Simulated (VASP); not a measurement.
# V (Im-3m) in VASP: further runs, part 2 of 2

VASP 6.6.1. The steps go on from the part before.

### 3 Single point, PBE+U, collinear spin, ferromagnetic start

INCAR reads:

```
ALGO = Normal ; EDIFF = 1E-6
ENCUT = 500 ; GGA = PE
GGA_COMPAT = F ; ISIF = 2
ISMEAR = -1 ; ISPIN = 2
LASPH = T ; LCHARG = T
LDAU = T ; LDAUJ = 0
LDAUL = 2 ; LDAUPRINT = 1
LDAUTYPE = 2 ; LDAUU = 4.3
LELF = T ; LMAXMIX = 4
LORBIT = 11 ; LREAL = F
LVHAR = T ; LWAVE = F
MAGMOM = 1.78 1.78 ; NBANDS = 24
NELM = 200 ; PREC = Accurate
SIGMA = 0.1
```

KPOINTS reads:

```
k-points
0
Gamma
  10 10 10
```

POSCAR reads:

```
V
1.0
    3.0240000000      0.0000000000      0.0000000000
    0.0000000000      3.0240000000      0.0000000000
    0.0000000000      0.0000000000      3.0240000000
V
2
Direct
    0.0000000000      0.0000000000      0.0000000000
    0.5000000000      0.5000000000      0.5000000000
```

Potentials or basis: VASP PAW PBE potentials, release 64 (V_sv).

The run is started by

```sh
$ cat potpaw_PBE.64/V_sv/POTCAR > POTCAR
$ mpirun -np 1 vasp_std > vasp.out
```

OUTCAR:

```text
EDIFF = 1E-6
   ENCUT = 500
   GGA = PE
   ISIF = 2
   ISMEAR = -1
   ISPIN = 2
   LASPH = T
   LORBIT = 11
   LREAL = F
   NELM = 200
   PREC = Accurate

 ion  position               nearest neighbor table
   1  0.000  0.000  0.000-   2 2.62   2 2.62   2 2.62   2 2.62   2 2.62   2 2.62   2 2.62   2 2.62

   2  0.500  0.500  0.500-   1 2.62   1 2.62   1 2.62   1 2.62   1 2.62   1 2.62   1 2.62   1 2.62

  LATTYP: Found a simple cubic cell.
 ALAT       =     3.0240000000

  Lattice vectors:

 A1 = (   3.0240000000,   0.0000000000,   0.0000000000)
 A2 = (   0.0000000000,   3.0240000000,   0.0000000000)
[... 1608 lines left out ...]

 VOLUME and BASIS-vectors are now :
 -----------------------------------------------------------------------------
  energy-cutoff  :      500.00
  volume of cell :       27.65
      direct lattice vectors                 reciprocal lattice vectors
     3.024000000  0.000000000  0.000000000     0.330687831  0.000000000  0.000000000
     0.000000000  3.024000000  0.000000000     0.000000000  0.330687831  0.000000000
     0.000000000  0.000000000  3.024000000     0.000000000  0.000000000  0.330687831

 POSITION                                       TOTAL-FORCE (eV/Angst)
 -----------------------------------------------------------------------------------
      0.00000      0.00000      0.00000         0.000000     -0.000000      0.000000
      1.51200      1.51200      1.51200        -0.000000      0.000000     -0.000000
 -----------------------------------------------------------------------------------
    total drift:                                0.000000      0.000000     -0.000000

  FREE ENERGIE OF THE ION-ELECTRON SYSTEM (eV)
  ---------------------------------------------------
  free  energy   TOTEN  =        -9.2915006970 eV

  energy  without entropy=       -9.2052824781  energy(sigma->0) =       -9.24839159

 total charge

# of ion       s       p       d       tot
------------------------------------------
    1        2.350   6.267   2.929  11.545
    2        2.350   6.267   2.929  11.545
--------------------------------------------------
tot          4.700  12.534   5.857  23.091

 magnetization (x)

# of ion       s       p       d       tot
------------------------------------------
    1        0.004   0.040   1.016   1.060
    2        0.004   0.040   1.016   1.060
--------------------------------------------------
tot          0.008   0.080   2.031   2.120
```

OSZICAR:

```text
N       E                     dE             d eps       ncg     rms          rms(c)
DAV:   1     0.293094602845E+03    0.29309E+03   -0.13867E+04  5416   0.120E+03
DAV:   2    -0.407922390012E+01   -0.29717E+03   -0.28744E+03  5472   0.405E+02
DAV:   3    -0.115852670683E+02   -0.75060E+01   -0.74774E+01  6272   0.747E+01
DAV:   4    -0.116347522682E+02   -0.49485E-01   -0.49484E-01  5872   0.647E+00
DAV:   5    -0.116354671776E+02   -0.71491E-03   -0.71490E-03  6272   0.719E-01    0.262E+01
DAV:   6    -0.910876482904E+01    0.25267E+01   -0.78603E+00  5704   0.311E+01    0.507E+00
DAV:   7    -0.921292584645E+01   -0.10416E+00   -0.39308E-01  5712   0.541E+00    0.245E+00
DAV:   8    -0.925906250599E+01   -0.46137E-01   -0.85167E-02  5776   0.208E+00    0.150E+00
DAV:   9    -0.927590182088E+01   -0.16839E-01   -0.55487E-02  5800   0.113E+00    0.688E-01
DAV:  10    -0.928721481931E+01   -0.11313E-01   -0.33552E-02  5760   0.888E-01    0.261E-01
DAV:  11    -0.929079187156E+01   -0.35771E-02   -0.81205E-03  5816   0.488E-01    0.164E-01
DAV:  12    -0.929142325703E+01   -0.63139E-03   -0.29645E-03  5792   0.219E-01    0.419E-02
DAV:  13    -0.929147330933E+01   -0.50052E-04   -0.61387E-05  5608   0.534E-02    0.266E-02
DAV:  14    -0.929148859824E+01   -0.15289E-04   -0.86011E-06  4920   0.175E-02    0.144E-02
DAV:  15    -0.929149579143E+01   -0.71932E-05   -0.92892E-06  4784   0.161E-02    0.812E-03
DAV:  16    -0.929149915421E+01   -0.33628E-05   -0.91644E-06  4808   0.135E-02    0.531E-03
DAV:  17    -0.929150027674E+01   -0.11225E-05   -0.20827E-06  3344   0.672E-03    0.319E-03
DAV:  18    -0.929150069700E+01   -0.42027E-06   -0.16805E-06  3272   0.640E-03
   1 F= -.92915007E+01 E0= -.92483916E+01  d E =-.862182E-01  mag=     2.3146
```

It took 1.8 min on 1 thread of Intel Xeon 8259CL, shared host; peak memory 0.18 GiB.

Results:

```yaml
Free_energy: -9.2915 eV
Pressure: 18.6 GPa
Net_moment: 2.31 μB per cell
Site_moments: V +1.06 μB
Valence_electrons_inside_the_program's_atomic_spheres: V 11.54
```

Levels at points of the mesh, in eV from the Fermi level:
Spin up:
```csv
k point,band 12,band 13,band 14,band 15,band 16,band 17
"(0.00, 0.00, 0.00)",-1.42,-1.42,-1.41,1.73,1.73,1.73
"(0.50, 0.00, 0.00)",-0.94,-0.94,-0.94,-0.51,-0.51,0.07
"(0.50, 0.50, 0.00)",-2.82,0.48,0.48,1.91,1.91,2.09
"(0.50, 0.50, 0.50)",-2.67,-2.67,-2.67,2.90,2.90,2.90
```
Spin down:
| k point | band 10 | band 11 | band 12 | band 13 | band 14 | band 15 |
| --- | --- | --- | --- | --- | --- | --- |
| (0.00, 0.00, 0.00) | -2.93 | -2.93 | 1.57 | 1.57 | 1.57 | 2.44 |
| (0.50, 0.00, 0.00) | -3.38 | -0.54 | -0.54 | 1.82 | 1.82 | 1.82 |
| (0.50, 0.50, 0.00) | -2.85 | -0.03 | -0.03 | 0.90 | 0.90 | 2.79 |
| (0.50, 0.50, 0.50) | -0.54 | -0.54 | -0.54 | -0.54 | -0.54 | 2.91 |

Eigenvalues of the final occupation matrices:
```
    site  spin  trace               eigenvalues
site 1 d     1   1.99  0.19 0.19 0.54 0.54 0.54
site 1 d     2   0.97  0.15 0.15 0.15 0.26 0.26
site 2 d     1   1.99  0.19 0.19 0.54 0.54 0.54
site 2 d     2   0.97  0.15 0.15 0.15 0.26 0.26
```

Caveat: the cell stands under pressure; the U is typed as a test and isn't derived for this compound. The state reached can hang on the start; a lower one may exist.
